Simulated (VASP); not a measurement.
## InGaSeS4: single point with PBE

InGaSeS4:

```
In Ga Se S
1.0
     5.29519    0.00000    0.00000
     0.00000    5.29519    0.00000
     0.00000    0.00000    5.23166
In Ga Se S
1 1 1 4
Direct
  0.00000 0.00000 0.50000
  0.50000 0.50000 0.50000
  0.50000 0.50000 0.00000
  0.00000 0.50000 0.00000
  0.50000 0.00000 0.00000
  0.00000 0.50000 0.50000
  0.50000 0.00000 0.50000
```

The cell was generated, and may not be a known phase.

```
Program             : VASP 6.6.1
Task                : single point
Functional          : PBE
Potentials or basis : VASP PAW PBE potentials, release 64 (In_d, Ga_d, Se, S)
Cutoff              : 500 eV
k mesh              : 2 × 2 × 2
Occupations         : gaussian, width 0.15 eV
Spin                : no spin polarisation
```

```
Pressure               : 0.0 GPa
Band gap on the k mesh : zero (bands 28 and 29 overlap by 1.42 eV)
```

Stress tensor (GPa, compression positive):
```
-0.11  0.00  0.00
 0.00 -0.11  0.00
 0.00  0.00  0.17
```

Levels at points of the mesh, in eV from the Fermi level:
| k point | band 24 | band 25 | band 26 | band 27 | band 28 | band 29 | band 30 | band 31 | band 32 | band 33 |
| --- | --- | --- | --- | --- | --- | --- | --- | --- | --- | --- |
| (0.00, 0.00, 0.00) | -2.84 | -2.57 | -2.52 | -0.18 | -0.18 | 3.49 | 3.96 | 4.08 | 4.38 | 4.39 |
| (0.50, 0.00, 0.00) | -1.45 | -1.16 | -0.64 | -0.07 | 0.98 | 0.99 | 2.61 | 3.79 | 3.82 | 4.18 |
| (0.50, 0.50, 0.00) | -0.98 | -0.98 | -0.57 | -0.27 | 0.59 | 1.54 | 2.46 | 2.76 | 2.89 | 2.89 |
| (0.00, 0.00, 0.50) | -2.16 | -1.32 | -1.21 | -0.77 | -0.77 | -0.43 | 2.31 | 2.41 | 4.53 | 4.67 |
| (0.50, 0.00, 0.50) | -1.59 | -1.29 | -0.77 | -0.69 | -0.52 | -0.03 | 0.83 | 2.50 | 3.43 | 3.60 |
| (0.50, 0.50, 0.50) | -1.01 | -0.77 | -0.77 | -0.58 | -0.58 | -0.33 | 0.03 | 2.28 | 2.28 | 2.88 |

It took 32 s on 1 thread of Intel(R) Xeon(R) Processor (Emerald Rapids) (shared host), peak memory 0.26 GiB.

Caveat: the k points lie up to 0.60 Å⁻¹ apart, too coarse for converged energies and pressures of a metal; spin-orbit coupling is left out, which moves the levels of the heavy elements.
